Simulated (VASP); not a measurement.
Set up this calculation in VASP 6.6.1, as the native input.

- Task: single point
- Functional: PBE0
- Potentials or basis: VASP PAW PBE potentials, release 64 (In_d)
- Cutoff: 520 eV
- k mesh: 8 × 8 × 8
- Occupations: fermi-dirac, width 0.05 eV
- Spin: no spin polarisation
- Dipole correction: no
- Grid for exact exchange (PRECFOCK): Normal
- Further INCAR settings: ALGO = Normal; EDIFF = 1e-06; NBANDS = 12
- Share of exact exchange: 0.25

In:

```
In
1.0
    -1.65735    1.65735    2.52222
     1.65735   -1.65735    2.52222
     1.65735    1.65735   -2.52222
In
1
Cartesian
  0.0000 0.0000 0.0000
```

These files were run (other wordings do the same):

POSCAR

```
In
1.0
   -1.6573500545      1.6573500545      2.5222162388
    1.6573500545     -1.6573500545      2.5222162388
    1.6573500545      1.6573500545     -2.5222162388
In
1
Direct
    0.0000000000      0.0000000000      0.0000000000
```

INCAR.step1

```
SYSTEM = In
PREC = Accurate
ENCUT = 520
EDIFF = 1E-5
ISMEAR = -1
SIGMA = 0.05
LREAL = .False.
LASPH = .True.
NELM = 100
ALGO = Normal
ISIF = 2
LWAVE = .True.
GGA = PE
NBANDS = 12
KPAR = 2
```

INCAR.step2

```
SYSTEM = In
PREC = Accurate
ENCUT = 520
EDIFF = 1E-6
ISMEAR = -1
SIGMA = 0.05
LREAL = .False.
LASPH = .True.
NELM = 100
ALGO = Normal
ISIF = 2
LWAVE = .False.
LCHARG = .True.
GGA = PE
LHFCALC = .True.
AEXX = 0.25
PRECFOCK = Normal
LVHAR = .True.
ISTART = 1
NBANDS = 12
KPAR = 2
```

KPOINTS

```
regular mesh
0
Gamma
  8 8 8
  0 0 0
```

Potentials or basis: VASP PAW PBE potentials, release 64 (In_d).

Launch:

```sh
$ cat potpaw_PBE.64/In_d/POTCAR > POTCAR
$ cp INCAR.step1 INCAR
$ mpirun -np 2 vasp_std > vasp.out
$ cp INCAR.step2 INCAR
$ mpirun -np 2 vasp_std > vasp.out
```

It gave:

```
Pressure               : -2.0 GPa
Band gap on the k mesh : zero (an odd number of electrons rules out a gap without spin polarisation)
```

Caveat: the PAW data sets were made with another functional, which shifts forces and pressure a little; spin-orbit coupling is left out, which moves the levels of the heavy elements.

Wall time 70 min on 2 MPI ranks on Intel(R) Xeon(R) Platinum 8488C (Sapphire Rapids) (shared host), peak memory 0.18 GiB a rank.
